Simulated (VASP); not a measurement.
A run of VASP 6.6.1:

Contents of INCAR:

```
PREC = Accurate ; ENCUT = 520
EDIFF = 1E-6 ; ISMEAR = 0
SIGMA = 0.05 ; LREAL = Auto
LASPH = T ; NELM = 150
ALGO = Normal ; ISIF = 2
LWAVE = F ; LCHARG = F
ISPIN = 2 ; MAGMOM = 3 0 0 0 0 0 0 0 0 0 0 0 0 0 0 0 0 0 0 0
LORBIT = 11 ; LMAXMIX = 4
GGA = PS ; NBANDS = 72
```

Contents of KPOINTS:

```
regular mesh
0
Gamma
  2 4 4
```

The input POSCAR:

```
Al7CrO12
1.0
    4.7540000000      2.7447232000      8.6600000000
   -2.3770000000      1.3723616000      4.3300000000
    0.0000000000     -2.7447232000      4.3300000000
Cr Al O
1 7 12
Direct
    0.4248310066      0.8488766776      0.8501503514
    0.9261875480      0.8534753012      0.8518871687
    0.3227087651      0.6488884542      0.6480186867
    0.8255244505      0.6475215237      0.6482828927
    0.0725118515      0.1524905310      0.1493927081
    0.5763630569      0.1452832027      0.1485898822
    0.1737811745      0.3537084674      0.3531194136
    0.6780776672      0.3497543676      0.3505419022
    0.0281003949      0.4447750869      0.7501063195
    0.5291945556      0.4333526710      0.7528369475
    0.3755754573      0.0571457971      0.4337800882
    0.8758257150      0.0572420577      0.4445615115
    0.2163773020      0.7542289390      0.0586881062
    0.7226610100      0.7486908988      0.0559724570
    0.4737356574      0.5417637100      0.2642267069
    0.9706561688      0.5588841776      0.2506795989
    0.1246017287      0.9458468636      0.5554653959
    0.6331118508      0.9427087734      0.5450319803
    0.2709823277      0.2638269363      0.9479052883
    0.7791923115      0.2515355631      0.9407625942
```

Potentials or basis: VASP PAW PBE potentials, release 64 (Cr_pv, Al, O).

Run with:

```bash
$ cat potpaw_PBE.64/Cr_pv/POTCAR potpaw_PBE.64/Al/POTCAR potpaw_PBE.64/O/POTCAR > POTCAR
$ mpirun -np 1 vasp_std > vasp.out
```

Hardware: 1 thread of Oxide Virtual Turin-like Processor, with other jobs on the host.

**Question.** How long does it take, and how much memory?

**Answer.** Wall time 20 min on 1 thread of Oxide Virtual Turin-like Processor, with other jobs on the host, peak memory 0.58 GiB. Counts: scf iterations 16, k points 20.
